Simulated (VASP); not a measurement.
# BaO3 (Fm-3m) in VASP: a series of runs

The runs below take BaO3 through relaxation of cell and atoms, single point, with PBE.

Program: VASP 6.6.1. These are calculated values, not measurements. Logs are shortened: lines on timing, memory, paths and dates and some standing lists are left out, and cuts for length are marked.

### Step 1. The cell of the first run

It takes space group Fm-3m (No. 225, cubic). Conventional cell: a = 6.909 Å, b = 6.909 Å, c = 6.909 Å, α = 90.00°, β = 90.00°, γ = 90.00°. Within 3.9 Å of Ba (site symmetry m-3m) lie 14 O at 2.99 to 3.45 Å. Within 3.9 Å of O (site symmetry -43m) lie 4 Ba at 2.99 Å and 10 O at 2.99 to 3.45 Å. Within 3.9 Å of O (site symmetry m-3m) lie 8 O at 2.99 Å and 6 Ba at 3.45 Å.

The cell was generated, and may not be a known phase.

### Step 2. Relaxation of cell and atoms, PBE

INCAR

```
SYSTEM = BaO3
ALGO = Normal
EDIFF = 1E-7
EDIFFG = -0.04
ENCUT = 600
GGA = PE
GGA_COMPAT = .False.
IBRION = 2
ISIF = 3
ISMEAR = 0
LASPH = .True.
LCHARG = .False.
LREAL = .False.
LWAVE = .False.
NELM = 120
NELMIN = 4
NSW = 90
PREC = Accurate
SIGMA = 0.1
```

KPOINTS

```
k-points
0
Gamma
  4 4 4
  0 0 0
```

POSCAR

```
BaO3
1.0
    0.0000000000      3.4542584500      3.4542584500
    3.4542584500      0.0000000000      3.4542584500
    3.4542584500      3.4542584500      0.0000000000
Ba O
1 3
Direct
    0.5000000000      0.5000000000      0.5000000000
    0.7500000000      0.7500000000      0.7500000000
    0.2500000000      0.2500000000      0.2500000000
    0.0000000000      0.0000000000      0.0000000000
```

Potentials or basis: VASP PAW PBE potentials, release 64 (Ba_sv, O).

Launch:

```sh
> cat potpaw_PBE.64/Ba_sv/POTCAR potpaw_PBE.64/O/POTCAR > POTCAR
> mpirun -np 1 vasp_std > vasp.out
```

OUTCAR:

```text
SYSTEM = BaO3
   EDIFF = 1E-7
   EDIFFG = -0.04
   ENCUT = 600
   GGA = PE
   IBRION = 2
   ISIF = 3
   ISMEAR = 0
   LASPH = .True.
   LREAL = .False.
   NELM = 120
   NELMIN = 4
   NSW = 90
   PREC = Accurate

 ion  position               nearest neighbor table
   1  0.500  0.500  0.500-   3 2.99   3 2.99   3 2.99   2 2.99   3 2.99   2 2.99   2 2.99   2 2.99

   2  0.750  0.750  0.750-   1 2.99   1 2.99   1 2.99   1 2.99
   3  0.250  0.250  0.250-   1 2.99   1 2.99   1 2.99   1 2.99
   4  0.000  0.000  0.000-

  LATTYP: Found a face centered cubic cell.
 ALAT       =     6.9085169000

  Lattice vectors:

 A1 = (   0.0000000000,   3.4542584500,   3.4542584500)
 A2 = (   3.4542584500,   0.0000000000,   3.4542584500)
 A3 = (   3.4542584500,   3.4542584500,   0.0000000000)

Analysis of symmetry for initial positions (statically):
=====================================================================
 Subroutine PRICEL returns:
 Original cell was already a primitive cell.

 Routine SETGRP: Setting up the symmetry group for a
 face centered cubic supercell.

 Subroutine GETGRP returns: Found 48 space group operations
 (whereof 48 operations were pure point group operations)
 out of a pool of 48 trial point group operations.

The static configuration has the point symmetry O_h .

Analysis of symmetry for dynamics (positions and initial velocities):
=====================================================================
 Subroutine PRICEL returns:
 Original cell was already a primitive cell.

 Routine SETGRP: Setting up the symmetry group for a
 face centered cubic supercell.

 Subroutine GETGRP returns: Found 48 space group operations
 (whereof 48 operations were pure point group operations)
 out of a pool of 48 trial point group operations.

The dynamic configuration has the point symmetry O_h .

 Subroutine INISYM returns: Found 48 space group operations
 (whereof 48 operations are pure point group operations),
 and found     1 'primitive' translations

----------------------------------------------------------------------------------------

                                     Primitive cell

  volume of cell :      82.4317

  direct lattice vectors                    reciprocal lattice vectors
     0.000000000  3.454258450  3.454258450    -0.144748868  0.144748868  0.144748868
[... 55 lines left out ...]
   k-points           NKPTS =      8   k-points in BZ     NKDIM =      8   number of bands    NBANDS=     18
   number of dos      NEDOS =    301   number of ions     NIONS =      4
   total plane-waves  NPLWV =  64000
   dimension x,y,z NGX =    40 NGY =   40 NGZ =   40
   dimension x,y,z NGXF=    80 NGYF=   80 NGZF=   80
   ions per type =               1   3
   NGX,Y,Z   is equivalent  to a cutoff of  13.61, 13.61, 13.61 a.u.
   NGXF,Y,Z  is equivalent  to a cutoff of  27.23, 27.23, 27.23 a.u.
 SYSTEM =  BaO3
   PREC   = accura    normal or accurate (medium, high low for compatibility)
   ISTART =      0    job   : 0-new  1-cont  2-samecut
   ICHARG =      2    charge: 1-file 2-atom 10-const
   ISPIN  =      1    spin polarized calculation?
   LNONCOLLINEAR =      F non collinear calculations
   LSORBIT =      F    spin-orbit coupling
   LASPH  =      T    aspherical Exc in radial PAW
   ENCUT  =  600.0 eV  44.10 Ry    6.64 a.u.   9.76  9.76  9.76*2*pi/ulx,y,z
   NELM   =    120;   NELMIN=  4; NELMDL= -5     # of ELM steps
   EDIFF  = 0.1E-06   stopping-criterion for ELM
   LREAL  =      F    real-space projection
   EDIFFG = -.4E-01   stopping-criterion for IOM
   NSW    =     90    number of steps for IOM
   IBRION =      2    ionic relax: 0-MD 1-quasi-New 2-CG
   NFREE  =      1    steps in history (QN), initial steepest desc. (CG)
   ISIF   =      3    stress and relaxation
   ISYM   =      2    0-nonsym 1-usesym 2-fastsym
   POTIM  = 0.5000    time-step for ionic-motion
   TEBEG  =    0.0;   TEEND  =   0.0 temperature during run
   PSTRESS=    0.0 pullay stress
   NELECT =      28.0000    total number of electrons
   NUPDOWN=      -1.0000    fix difference up-down
   EMIN   =  10.00;   EMAX   =-10.00  energy-range for DOS
   EFERMI =   0.00;   METHOD = LEGACY
   ISMEAR =     0;   SIGMA  =   0.10  broadening in eV -4-tet -1-fermi 0-gaus
   EFERMI_NEDOS =   21; number of points for ismear=-14 and -15
   IALGO  =     38    algorithm
   IMIX   =      4    mixing-type and parameters
     AMIX     =   0.40;   BMIX     =  1.00
     AMIX_MAG =   1.60;   BMIX_MAG =  1.00
  volume/ion in A,a.u.               =      20.61       139.07
  Fermi-wavevector in a.u.,A,eV,Ry     =   1.142254  2.158547 17.752122  1.304744
  Thomas-Fermi vector in A             =   2.278952
   LORBIT       =      0    0 simple, 1 ext, 2 COOP (PROOUT), +10 PAW based schemes
   GGA     = PE    functional components
   LHFCALC =     F    Hartree Fock is set to
   AEXX    =    0.0000 exact exchange contribution
   IVDW    =     0    specifies the selected vdW correction
   LEPSILON=     F    determine dielectric tensor
   LRPA    =     F    only Hartree local field effects (RPA)
 conjugate gradient relaxation of ions
 non-spin polarized calculation
 Gauss-broadening in eV      SIGMA  =   0.10
  energy-cutoff  :      600.00
  volume of cell :       82.43
 maximum number of plane-waves:      2786
 NGX is ok and might be reduce to    40
   NGX = 19   NGY = 19   NGZ = 19

--------------------------------------- Ionic step        1  -------------------------------------------

 number of electron      27.9999997 magnetization

 Free energy of the ion-electron system (eV)
  ---------------------------------------------------
  ext. energy  EPLUGINS =         0.00000000
  ---------------------------------------------------
  free energy    TOTEN  =       -16.59146927 eV

  energy without entropy =      -16.50416582  energy(sigma->0) =      -16.54781755

------------------------ aborting loop because EDIFF is reached ----------------------------------------

  FORCE on cell =-STRESS in cart. coord.  units (eV):
  Direction    XX          YY          ZZ          XY          YZ          ZX
  --------------------------------------------------------------------------------------
  -------------------------------------------------------------------------------------
  Total       -5.0941822     -5.0941822     -5.0941822      0.0000000      0.0000000     -0.0000000
  in kB      -99.0126252    -99.0126252    -99.0126252      0.0000000      0.0000000     -0.0000000
  external PRESSURE =     -99.0126252 kB  Pullay stress =       0.0000000 kB
[... 451 lines left out ...]
--------------------------------------- Ionic step        4  -------------------------------------------

 number of electron      28.0000002 magnetization

 Free energy of the ion-electron system (eV)
  ---------------------------------------------------
  ext. energy  EPLUGINS =         0.00000000
  ---------------------------------------------------
  free energy    TOTEN  =       -17.54130614 eV

  energy without entropy =      -17.48735123  energy(sigma->0) =      -17.51432868

 E-fermi :   0.1486     XC(G=0): -10.2550

 val. band max:        0.1401427800   @ k =   0.5000   0.2500   0.0000
 cond. band min:       0.1785946310   @ k =   0.5000   0.0000   0.0000
 fundamental gap:      0.0384518510
 Fermi energy:         0.1486305181
[... 197 lines left out ...]
  FREE ENERGIE OF THE ION-ELECTRON SYSTEM (eV)
  ---------------------------------------------------
  free  energy   TOTEN  =       -17.5413061429 eV

  energy  without entropy=      -17.4873512263  energy(sigma->0) =      -17.51432868

 reached required accuracy - stopping structural energy minimisation
```

It took 3.2 min on 1 thread of Intel Xeon (Emerald Rapids), shared host; peak memory 0.25 GiB.

What came out:

- Free energy: -17.5413 eV
- Relaxed volume: 14.90 Å³/atom
- Relaxed cell: a = 4.384 Å, b = 4.384 Å, c = 4.384 Å, α = 60.00°, β = 60.00°, γ = 60.00°
- Space group after relaxing (to 0.1 Å): Fm-3m (No. 225)
- Energy gained by relaxing: 237.5 meV/atom
- Ionic steps: 4
- Pressure after relaxing: 0.3 GPa
- Band gap on the k mesh: zero (bands 14 and 15 overlap by 0.64 eV)

The path:
```
step  energy change (eV)  largest force (eV/Å)  pressure (GPa)  volume (Å³)
   1              0.0000                0.0000           -9.90        82.43
   2             -0.7649                0.0000           -6.32        68.15
   3             -0.9458                0.0000           -1.18        60.98
   4             -0.9498                0.0000            0.27        59.60
```

Final structure:
```yaml
crystal:
  lattice:
    - [0.00000, 3.10027, 3.10027]
    - [3.10027, 0.00000, 3.10027]
    - [3.10027, 3.10027, 0.00000]
  atoms:
    - { symbol: Ba, position: [0.50000, 0.50000, 0.50000] }
    - { symbol: O, position: [0.75000, 0.75000, 0.75000] }
    - { symbol: O, position: [0.25000, 0.25000, 0.25000] }
    - { symbol: O, position: [0.00000, 0.00000, 0.00000] }
```

Caveat: the k points lie up to 0.44 Å⁻¹ apart in the final cell, too coarse for converged energies and pressures of a metal; the volume moved by over 15 % at a fixed basis, so the end points are rough; spin-orbit coupling is left out, which moves the levels of the heavy elements.

### Step 3. Single point, PBE

INCAR

```
SYSTEM = BaO3
PREC = Accurate ; ENCUT = 600
EDIFF = 1E-6 ; ISMEAR = 0
SIGMA = 0.1 ; LREAL = .False.
LASPH = .True. ; NELM = 120
ALGO = Normal ; ISIF = 2
LWAVE = .False. ; LCHARG = .False.
GGA = PE ; NBANDS = 22
GGA_COMPAT = .False.
```

KPOINTS

```
Automatic mesh
0
Gamma
  4 4 4
  0 0 0
```

POSCAR is that of step 2.

Potentials or basis: VASP PAW PBE potentials, release 64 (Ba_sv, O).

Launch:

```sh
> cat potpaw_PBE.64/Ba_sv/POTCAR potpaw_PBE.64/O/POTCAR > POTCAR
> mpirun -np 1 vasp_std > vasp.out
```

OUTCAR:

```text
SYSTEM = BaO3
   PREC = Accurate
   ENCUT = 600
   EDIFF = 1E-6
   ISMEAR = 0
   LREAL = .False.
   LASPH = .True.
   NELM = 120
   ISIF = 2
   GGA = PE

 ion  position               nearest neighbor table
   1  0.500  0.500  0.500-   3 2.99   3 2.99   3 2.99   2 2.99   3 2.99   2 2.99   2 2.99   2 2.99

   2  0.750  0.750  0.750-   1 2.99   1 2.99   1 2.99   1 2.99
   3  0.250  0.250  0.250-   1 2.99   1 2.99   1 2.99   1 2.99
   4  0.000  0.000  0.000-

  LATTYP: Found a face centered cubic cell.
 ALAT       =     6.9085169000

  Lattice vectors:

 A1 = (   0.0000000000,   3.4542584500,   3.4542584500)
 A2 = (   3.4542584500,   0.0000000000,   3.4542584500)
 A3 = (   3.4542584500,   3.4542584500,   0.0000000000)

Analysis of symmetry for initial positions (statically):
=====================================================================
 Subroutine PRICEL returns:
 Original cell was already a primitive cell.

 Routine SETGRP: Setting up the symmetry group for a
 face centered cubic supercell.

 Subroutine GETGRP returns: Found 48 space group operations
 (whereof 48 operations were pure point group operations)
 out of a pool of 48 trial point group operations.

[... 150 lines left out ...]
 E-fermi :  -1.5562     XC(G=0):  -8.6850

 val. band max:       -1.5656923265   @ k =   0.5000   0.2500   0.0000
 cond. band min:      -1.5249478496   @ k =   0.5000   0.0000   0.0000
 fundamental gap:      0.0407444769
 Fermi energy:        -1.5562243458

 k-point     1 :       0.0000    0.0000    0.0000
  band No.  band energies     occupation
      1     -26.3768      2.00000
      2     -17.3200      2.00000
      3     -16.6234      2.00000
      4     -16.5571      2.00000
      5     -11.4287      2.00000
      6     -11.4287      2.00000
[... 189 lines left out ...]
     21       7.4251      0.00000
     22       9.3556      0.00000

------------------------ aborting loop because EDIFF is reached ----------------------------------------

  FORCE on cell =-STRESS in cart. coord.  units (eV):
  Direction    XX          YY          ZZ          XY          YZ          ZX
  --------------------------------------------------------------------------------------
  -------------------------------------------------------------------------------------
  Total       -5.0935612     -5.0935612     -5.0935612      0.0000000      0.0000000      0.0000000
  in kB      -99.0005542    -99.0005542    -99.0005542      0.0000000      0.0000000      0.0000000
  external PRESSURE =     -99.0005542 kB  Pullay stress =       0.0000000 kB

 VOLUME and BASIS-vectors are now :
 -----------------------------------------------------------------------------
  energy-cutoff  :      600.00
  volume of cell :       82.43
      direct lattice vectors                 reciprocal lattice vectors
     0.000000000  3.454258450  3.454258450    -0.144748868  0.144748868  0.144748868
     3.454258450  0.000000000  3.454258450     0.144748868 -0.144748868  0.144748868
     3.454258450  3.454258450  0.000000000     0.144748868  0.144748868 -0.144748868

 POSITION                                       TOTAL-FORCE (eV/Angst)
 -----------------------------------------------------------------------------------
      3.45426      3.45426      3.45426        -0.000000     -0.000000     -0.000000
      5.18139      5.18139      5.18139         0.000000      0.000000      0.000000
      1.72713      1.72713      1.72713        -0.000000     -0.000000     -0.000000
      0.00000      0.00000      0.00000        -0.000000     -0.000000     -0.000000
 -----------------------------------------------------------------------------------
    total drift:                               -0.000000      0.000000      0.000000

  FREE ENERGIE OF THE ION-ELECTRON SYSTEM (eV)
  ---------------------------------------------------
  free  energy   TOTEN  =       -16.5914692759 eV

  energy  without entropy=      -16.5041567403  energy(sigma->0) =      -16.54781301
```

stdout:

```text
POSCAR found type information on POSCAR BaO
 POSCAR found :  2 types and       4 ions
 scaLAPACK will be used
 LDA part: xc-table for (Slater+PW92), standard interpolation
 POSCAR, INCAR and KPOINTS ok, starting setup
 FFT: planning ... GRIDC
 FFT: planning ... GRID_SOFT
 FFT: planning ... GRID
 WAVECAR not read
 entering main loop
```

It took 27 s on 1 thread of Intel Xeon 8481C, shared host; peak memory 0.23 GiB.

What came out:

```yaml
Free_energy: -16.5915 eV
Pressure: -9.9 GPa
Band_gap_on_the_k_mesh: zero (bands 14 and 15 overlap by 0.27 eV)
```

Levels at points of the mesh, in eV from the Fermi level:
```tsv
k point	band 10	band 11	band 12	band 13	band 14	band 15	band 16	band 17	band 18	band 19
(0.00, 0.00, 0.00)	-1.17	-1.03	-1.03	-1.03	0.24	0.24	0.24	6.64	7.07	7.07
(0.50, 0.00, 0.00)	-1.37	-0.41	-0.34	-0.34	-0.04	-0.04	0.03	7.61	7.94	7.94
(0.50, 0.50, 0.00)	-1.17	-0.70	-0.27	-0.27	-0.08	0.16	0.16	7.03	7.08	8.05
```

Caveat: the k points lie up to 0.39 Å⁻¹ apart; spin-orbit coupling is left out, which moves the levels of the heavy elements.

The gap in the log of VASP goes by the Fermi energy; the results here count the filled bands.